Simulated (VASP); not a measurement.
# Ti3NO2 (P-62m) in VASP: relaxation of cell and atoms with PBE

Aim: the relaxation of cell and atoms of Ti3NO2 with PBE.

Program: VASP 6.6.1. These are calculated values, not measurements. Logs are shortened: lines on timing, memory, paths and dates and some standing lists are left out, and cuts for length are marked.

## (1) The cell of the first run

The structure is hexagonal, space group P-62m (No. 189). The conventional cell has a = 4.949 Å, b = 4.949 Å, c = 2.769 Å, α = 90.00°, β = 90.00°, γ = 120.00°. Ti (site symmetry m2m) has 2 N at 2.13 Å and 4 O at 2.17 Å and 4 Ti at 2.77 to 2.80 Å within 2.8 Å. Within 2.8 Å of N (site symmetry -62m) lie 6 Ti at 2.13 Å and 2 N at 2.77 Å. O (site symmetry -6) has 6 Ti at 2.17 Å and 5 O at 2.77 to 2.86 Å and 3 N at 2.86 Å within 2.9 Å.

## (2) Relaxation of cell and atoms, PBE

Input file INCAR:

```
SYSTEM = Ti3NO2
ALGO = Normal
EDIFF = 1E-7
EDIFFG = -0.01
ENCUT = 600
GGA = PE
GGA_COMPAT = .False.
IBRION = 2
ISIF = 3
ISMEAR = 0
LASPH = .True.
LCHARG = .False.
LREAL = .False.
LWAVE = .False.
NELM = 120
NELMIN = 4
NSW = 100
PREC = Accurate
SIGMA = 0.1
```

Input file KPOINTS:

```
k-points
0
Gamma
  12 12 14
  0 0 0
```

Input file POSCAR:

```
Ti3NO2
1.0
    4.9488465231      0.0000000000      0.0000000000
   -2.4744232616      4.2858268085      0.0000000000
    0.0000000000      0.0000000000      2.7688654448
Ti N O
3 1 2
Direct
    0.0000000000      0.6735865544      0.0000000000
    0.6735865544      0.0000000000      0.0000000000
    0.3264134456      0.3264134456      0.0000000000
    0.0000000000      0.0000000000      0.5000000000
    0.6666666667      0.3333333333      0.5000000000
    0.3333333333      0.6666666667      0.5000000000
```

Potentials or basis: VASP PAW PBE potentials, release 64 (Ti_sv, N, O).

The run is started by

```console
cat potpaw_PBE.64/Ti_sv/POTCAR potpaw_PBE.64/N/POTCAR potpaw_PBE.64/O/POTCAR > POTCAR
mpirun -np 1 vasp_std > vasp.out
```

OUTCAR:

```text
SYSTEM = Ti3NO2
   EDIFF = 1E-7
   EDIFFG = -0.01
   ENCUT = 600
   GGA = PE
   IBRION = 2
   ISIF = 3
   ISMEAR = 0
   LASPH = .True.
   LREAL = .False.
   NELM = 120
   NELMIN = 4
   NSW = 100
   PREC = Accurate

 ion  position               nearest neighbor table
   1  0.000  0.674  0.000-   4 2.13   4 2.13   6 2.17   6 2.17   5 2.17   5 2.17   2 2.80   3 2.80
                             2 2.89   3 2.89   3 2.89   2 2.89
   2  0.674  0.000  0.000-   4 2.13   4 2.13   5 2.17   5 2.17   6 2.17   6 2.17   3 2.80   1 2.80
                             1 2.89   3 2.89   3 2.89   1 2.89
   3  0.326  0.326  0.000-   4 2.13   4 2.13   5 2.17   5 2.17   6 2.17   6 2.17   2 2.80   1 2.80
                             1 2.89   2 2.89   1 2.89   2 2.89
   4  0.000  0.000  0.500-   2 2.13   2 2.13   3 2.13   3 2.13   1 2.13   1 2.13
   5  0.667  0.333  0.500-   2 2.17   2 2.17   1 2.17   1 2.17   3 2.17   3 2.17
   6  0.333  0.667  0.500-   1 2.17   1 2.17   2 2.17   2 2.17   3 2.17   3 2.17

  LATTYP: Found a hexagonal cell.
 ALAT       =     4.9488465231
 C/A-ratio  =     0.5594971337

  Lattice vectors:

 A1 = (   4.9488465231,   0.0000000000,   0.0000000000)
 A2 = (  -2.4744232616,   4.2858268085,   0.0000000000)
 A3 = (   0.0000000000,   0.0000000000,   2.7688654448)

Analysis of symmetry for initial positions (statically):
=====================================================================
 Subroutine PRICEL returns:
 Original cell was already a primitive cell.

 Routine SETGRP: Setting up the symmetry group for a
 hexagonal supercell.

 Subroutine GETGRP returns: Found 12 space group operations
 (whereof 12 operations were pure point group operations)
 out of a pool of 24 trial point group operations.

The static configuration has the point symmetry D_3h.

Analysis of symmetry for dynamics (positions and initial velocities):
=====================================================================
 Subroutine PRICEL returns:
 Original cell was already a primitive cell.

 Routine SETGRP: Setting up the symmetry group for a
 hexagonal supercell.

 Subroutine GETGRP returns: Found 12 space group operations
 (whereof 12 operations were pure point group operations)
 out of a pool of 24 trial point group operations.

The dynamic configuration has the point symmetry D_3h.

 Subroutine INISYM returns: Found 12 space group operations
 (whereof 12 operations are pure point group operations),
 and found     1 'primitive' translations

----------------------------------------------------------------------------------------

                                     Primitive cell

  volume of cell :      58.7274

  direct lattice vectors                    reciprocal lattice vectors
     4.948846523  0.000000000  0.000000000     0.202067289  0.116663604  0.000000000
    -2.474423262  4.285826809  0.000000000     0.000000000  0.233327207  0.000000000
     0.000000000  0.000000000  2.768865445     0.000000000  0.000000000  0.361158756

  length of vectors
     4.948846523  4.948846523  2.768865445     0.233327207  0.233327207  0.361158756

  position of ions in fractional coordinates (direct lattice)
     0.000000000  0.673586554  0.000000000
     0.673586554  0.000000000  0.000000000
     0.326413446  0.326413446  0.000000000
     0.000000000  0.000000000  0.500000000
     0.666666667  0.333333333  0.500000000
     0.333333333  0.666666667  0.500000000

  ion indices of the primitive-cell ions
   primitive index   ion index
                 1           1
                 2           2
                 3           3
                 4           4
                 5           5
                 6           6

----------------------------------------------------------------------------------------

 KPOINTS: k-points

Automatic generation of k-mesh.
 Grid dimensions read from file:
 generate k-points for:   12   12   14

 Generating k-lattice:

  Cartesian coordinates                     Fractional coordinates (reciprocal lattice)
     0.016838941  0.009721967  0.000000000     0.083333333  0.000000000  0.000000000
     0.000000000  0.019443934  0.000000000     0.000000000  0.083333333  0.000000000
     0.000000000  0.000000000  0.025797054     0.000000000  0.000000000  0.071428571

  Length of vectors
     0.019443934  0.019443934  0.025797054

  Shift w.r.t. Gamma in fractional coordinates (k-lattice)
     0.000000000  0.000000000  0.000000000

 Subroutine IBZKPT returns following result:
 ===========================================

 Found    152 irreducible k-points:

 Following reciprocal coordinates:
            Coordinates               Weight
  0.000000  0.000000  0.000000      1.000000
  0.083333  0.000000  0.000000      6.000000
  0.166667  0.000000  0.000000      6.000000
  0.250000  0.000000  0.000000      6.000000
  0.333333  0.000000  0.000000      6.000000
  0.416667  0.000000  0.000000      6.000000
[... 16 lines left out ...]
  0.250000  0.000000  0.071429     12.000000
  0.333333  0.000000  0.071429     12.000000
 [... further k-points ...]
   k-points           NKPTS =    152   k-points in BZ     NKDIM =    152   number of bands    NBANDS=     31
   number of dos      NEDOS =    301   number of ions     NIONS =      6
   total plane-waves  NPLWV =  38400
   dimension x,y,z NGX =    40 NGY =   40 NGZ =   24
   dimension x,y,z NGXF=    80 NGYF=   80 NGZF=   48
   ions per type =               3   1   2
   NGX,Y,Z   is equivalent  to a cutoff of  13.44, 13.44, 14.41 a.u.
   NGXF,Y,Z  is equivalent  to a cutoff of  26.87, 26.87, 28.82 a.u.
 SYSTEM =  Ti3NO2
   PREC   = accura    normal or accurate (medium, high low for compatibility)
   ISTART =      0    job   : 0-new  1-cont  2-samecut
   ICHARG =      2    charge: 1-file 2-atom 10-const
   ISPIN  =      1    spin polarized calculation?
   LNONCOLLINEAR =      F non collinear calculations
   LSORBIT =      F    spin-orbit coupling
   LASPH  =      T    aspherical Exc in radial PAW
   ENCUT  =  600.0 eV  44.10 Ry    6.64 a.u.   9.88  9.88  5.53*2*pi/ulx,y,z
   NELM   =    120;   NELMIN=  4; NELMDL= -5     # of ELM steps
   EDIFF  = 0.1E-06   stopping-criterion for ELM
   LREAL  =      F    real-space projection
   EDIFFG = -.1E-01   stopping-criterion for IOM
   NSW    =    100    number of steps for IOM
   IBRION =      2    ionic relax: 0-MD 1-quasi-New 2-CG
   NFREE  =      1    steps in history (QN), initial steepest desc. (CG)
   ISIF   =      3    stress and relaxation
   ISYM   =      2    0-nonsym 1-usesym 2-fastsym
   POTIM  = 0.5000    time-step for ionic-motion
   TEBEG  =    0.0;   TEEND  =   0.0 temperature during run
   PSTRESS=    0.0 pullay stress
   NELECT =      53.0000    total number of electrons
   NUPDOWN=      -1.0000    fix difference up-down
   EMIN   =  10.00;   EMAX   =-10.00  energy-range for DOS
   EFERMI =   0.00;   METHOD = LEGACY
   ISMEAR =     0;   SIGMA  =   0.10  broadening in eV -4-tet -1-fermi 0-gaus
   EFERMI_NEDOS =   21; number of points for ismear=-14 and -15
   IALGO  =     38    algorithm
   IMIX   =      4    mixing-type and parameters
     AMIX     =   0.40;   BMIX     =  1.00
     AMIX_MAG =   1.60;   BMIX_MAG =  1.00
  volume/ion in A,a.u.               =       9.79        66.05
  Fermi-wavevector in a.u.,A,eV,Ry     =   1.582049  2.989639 34.053743  2.502879
  Thomas-Fermi vector in A             =   2.682032
   LORBIT       =      0    0 simple, 1 ext, 2 COOP (PROOUT), +10 PAW based schemes
   GGA     = PE    functional components
   LHFCALC =     F    Hartree Fock is set to
   AEXX    =    0.0000 exact exchange contribution
   IVDW    =     0    specifies the selected vdW correction
   LEPSILON=     F    determine dielectric tensor
   LRPA    =     F    only Hartree local field effects (RPA)
 conjugate gradient relaxation of ions
 non-spin polarized calculation
 Gauss-broadening in eV      SIGMA  =   0.10
  energy-cutoff  :      600.00
  volume of cell :       58.73
 maximum number of plane-waves:      1980
 NGX is ok and might be reduce to    40
   NGX = 19   NGY = 19   NGZ = 11

--------------------------------------- Ionic step        1  -------------------------------------------

 number of electron      53.0000008 magnetization

 Free energy of the ion-electron system (eV)
  ---------------------------------------------------
  ext. energy  EPLUGINS =         0.00000000
  ---------------------------------------------------
  free energy    TOTEN  =       -54.65902237 eV

  energy without entropy =      -54.63763644  energy(sigma->0) =      -54.64832941

------------------------ aborting loop because EDIFF is reached ----------------------------------------

  FORCE on cell =-STRESS in cart. coord.  units (eV):
  Direction    XX          YY          ZZ          XY          YZ          ZX
  --------------------------------------------------------------------------------------
  -------------------------------------------------------------------------------------
  Total        0.1341394      0.1341394      0.1737757     -0.0000000      0.0000000      0.0000000
  in kB        3.6595407      3.6595407      4.7408814     -0.0000000      0.0000000      0.0000000
  external PRESSURE =       4.0199876 kB  Pullay stress =       0.0000000 kB
[... 65 lines left out ...]
  energy  without entropy=      -54.6374975264  energy(sigma->0) =      -54.64824211

--------------------------------------- Ionic step        3  -------------------------------------------

 number of electron      53.0000008 magnetization

 Free energy of the ion-electron system (eV)
  ---------------------------------------------------
  ext. energy  EPLUGINS =         0.00000000
  ---------------------------------------------------
  free energy    TOTEN  =       -54.65914681 eV

  energy without entropy =      -54.63771229  energy(sigma->0) =      -54.64842955

 E-fermi :  10.4575     XC(G=0): -12.8011

 val. band max:       10.4563017189   @ k =   0.1667   0.0000   0.0714
 cond. band min:      10.4620466366   @ k =   0.1667   0.0000   0.2143
 fundamental gap:      0.0057449177
 Fermi energy:        10.4575256153

 k-point     1 :       0.0000    0.0000    0.0000
  band No.  band energies     occupation
      1     -46.6875      2.00000
      2     -46.5607      2.00000
      3     -46.5607      2.00000
      4     -23.1886      2.00000
      5     -23.1579      2.00000
      6     -23.0699      2.00000
[... 805 lines left out ...]
     30      12.5052      0.00000
     31      12.6587      0.00000

 [... further k-points ...]
[... 5 lines left out ...]
  --------------------------------------------------------------------------------------
  -------------------------------------------------------------------------------------
  Total       -0.0004520     -0.0004520     -0.0089699      0.0000000      0.0000000      0.0000000
  in kB       -0.0123097     -0.0123097     -0.2443066      0.0000000      0.0000000      0.0000000
  external PRESSURE =      -0.0896420 kB  Pullay stress =       0.0000000 kB
[... 21 lines left out ...]
  FREE ENERGIE OF THE ION-ELECTRON SYSTEM (eV)
  ---------------------------------------------------
  free  energy   TOTEN  =       -54.6591468148 eV

  energy  without entropy=      -54.6377122876  energy(sigma->0) =      -54.64842955

 reached required accuracy - stopping structural energy minimisation
```

Run time: 19 min. Hardware: 1 thread of Intel Xeon 8259CL, shared host; peak memory 0.42 GiB.

Results:

- Free energy: -54.6591 eV
- Relaxed volume: 9.80 Å³/atom
- Relaxed cell: a = 4.951 Å, b = 4.951 Å, c = 2.771 Å, α = 90.00°, β = 90.00°, γ = 120.00°
- Space group after relaxing (to 0.05 Å): P-62m (No. 189)
- Energy gained by relaxing: 0.0 meV/atom
- Ionic steps: 3
- Pressure after relaxing: 0.0 GPa
- Largest force after relaxing: 0.007 eV/Å

Forces on the atoms (eV/Å):
```
Ti  -0.003  0.006  0.000
Ti   0.007  0.000  0.000
Ti  -0.003 -0.006  0.000
N    0.000  0.000  0.000
O    0.000  0.000  0.000
O    0.000  0.000  0.000
```

Step by step:
```tsv
step	energy change (eV)	largest force (eV/Å)	pressure (GPa)	volume (Å³)
1	0.0000	0.0060	0.40	58.73
2	0.0000	0.0076	-0.46	58.94
3	-0.0001	0.0067	-0.01	58.83
```

Final structure:
```yaml
crystal:
  lattice:
    - [4.95134, 0.00000, 0.00000]
    - [-2.47567, 4.28799, 0.00000]
    - [0.00000, 0.00000, 2.77067]
  atoms:
    - { symbol: Ti, position: [0.00000, 0.67361, 0.00000] }
    - { symbol: Ti, position: [0.67361, 0.00000, 0.00000] }
    - { symbol: Ti, position: [0.32639, 0.32639, 0.00000] }
    - { symbol: N, position: [0.00000, 0.00000, 0.50000] }
    - { symbol: O, position: [0.66667, 0.33333, 0.50000] }
    - { symbol: O, position: [0.33333, 0.66667, 0.50000] }
```

Levels at points of the mesh, in eV from the Fermi level:
```
           k point  band 25  band 26  band 27  band 28  band 29  band 30
(0.00, 0.00, 0.00)    -2.11     0.42     0.42     1.43     1.43     1.44
(0.50, 0.00, 0.00)    -1.70    -1.13    -1.12     1.28     1.83     2.25
(0.00, 0.00, 0.50)     0.33     0.33     0.61     0.61     2.03     2.42
(0.50, 0.00, 0.50)    -0.46    -0.36     0.13     2.09     2.16     2.23
```

Caveat: an odd number of electrons without spin polarisation forces a metal; a magnetic or distorted state may lie lower.
